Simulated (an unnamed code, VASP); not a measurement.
One calculation of Ti2HO, two programs

```
Ti O H
1.0
     2.95689    0.00000    0.00000
    -1.47845    2.56075    0.00000
     0.00000    0.00000    4.83304
Ti O H
2 1 1
Direct
  0.66667 0.33333 0.26967
  0.33333 0.66667 0.73033
  0.00000 0.00000 0.00000
  0.00000 0.00000 0.50000
```

Alike in both runs: task single point; functional PBE; dispersion D3(BJ); k mesh 6 × 6 × 4; occupations gaussian, width 0.1 eV; collinear spin; Hubbard terms Ti d U = 4.0 eV.

|  | VASP | unnamed code |
| --- | --- | --- |
| version | VASP 6.6.1 | unnamed code |
| potentials or method | VASP PAW PBE potentials, release 64 (Ti_sv, O, H), cutoff 520 eV | scalar-relativistic, plane waves, PAW |
| valence electrons in the cell | 31 | 31 |

The unnamed code gave:

| Quantity | Value |
| --- | --- |
| gap on the k mesh at the Fermi level (eV) | none |
| pressure (GPa) | 12.4 |
| traceless stress, the component that is largest in VASP (GPa) | 11.70 |
| rms of the force components (eV/Å) | 0.371 |
| net moment per atom (μB) | 0.24 |
| size of the moment on the site where the two differ most (μB) | 0.36 |

Estimate VASP's values.

gap on the k mesh at the Fermi level (eV): none; pressure (GPa): 9.8; traceless stress, the component that is largest in VASP (GPa): 8.88; rms of the force components (eV/Å): 0.547; net moment per atom (μB): 0.00; size of the moment on the site where the two differ most (μB): 0.00.

The net moments are unlike, so the other rows may belong to different states. Site moments also hang on the region over which each program counts them. The programs project onto different local orbitals, so the same U acts differently, and such runs can settle in different states. Atom by atom the forces differ by 0.175 eV/Å (rms over components). A gap of «none» marks a metal or a gap that the smearing closes. The unnamed code's warnings: filled band counts differ across k points.

The k mesh is coarse, so the values compare programs but aren't converged.

Run times:

- unnamed code: 4.7 s of wall time on 2 threads of an Arm Neoverse V1, started by `dft run input.yaml --threads 2 --pin off --max-ram 5120MiB --backend cpu --events-out ev --progress --plain --runs-dir out`.

Each time is that of a single run on a shared host, so it is rough. A run may also have computed things that aren't shown. The unnamed code was a development build.
